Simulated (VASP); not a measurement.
A run of VASP 6.6.1 is set up as follows.

Contents of INCAR:

```
SYSTEM = Fe
PREC     = Accurate       ! precision mode
ENCUT    = 600            ! plane-wave cutoff, eV
EDIFF    = 1E-6           ! SCF threshold, eV
ISMEAR   = -1             ! smearing method
SIGMA    = 0.27211386245988 ! smearing width, eV
LREAL    = .FALSE.        ! projectors in reciprocal space
LASPH    = .TRUE.         ! aspherical terms in the spheres
NELM     = 200            ! most SCF steps
ALGO     = Normal         ! electronic algorithm
ISIF     = 2              ! what is computed and relaxed
LWAVE    = .FALSE.        ! write WAVECAR
LCHARG   = .FALSE.        ! write CHGCAR
LNONCOLLINEAR= .TRUE.         ! non-collinear magnetism
MAGMOM   = 0 0 2 0.894 0 1.789 ! initial moments
LORBIT   = 11             ! projections on sites
LMAXMIX  = 4              ! l up to which the mixer works
GGA      = PE             ! functional
NBANDS   = 28             ! bands
GGA_COMPAT= .FALSE.
```

KPOINTS

```
regular mesh
0
G
  2 2 2
  0 0 0
```

Contents of POSCAR:

```
Fe
1.0
    2.8660000000      0.0000000000      0.0000000000
    0.0000000000      2.8660000000      0.0000000000
    0.0000000000      0.0000000000      2.8660000000
Fe
2
Direct
    0.0000000000      0.0000000000      0.0000000000
    0.5200000000      0.5000000000      0.5000000000
```

Potentials or basis: VASP PAW PBE potentials, release 64 (Fe).

Run with:

```console
$ cat potpaw_PBE.64/Fe/POTCAR > POTCAR
$ mpirun -np 1 vasp_ncl > vasp.out
```

(1) Estimate the net moment.

(2) What does it give for the largest force?

(3) Estimate the pressure.

(4) Predict the band gap on the k mesh.

Results:

(1) 4.21 μB per cell.

(2) 0.193 eV/Å.

(3) 9.2 GPa.

(4) zero (bands 16 and 17 overlap by 0.60 eV).

Caveat: the k points lie up to 1.10 Å⁻¹ apart, too coarse for converged energies and pressures of a metal; so wide a smearing shifts energies and pressures.

Run time: the PBE single point behind this (2 atoms in its input) took 40 s (wall time) on one MPI rank of Intel Xeon 8481C. The host was shared, so the time is rough.
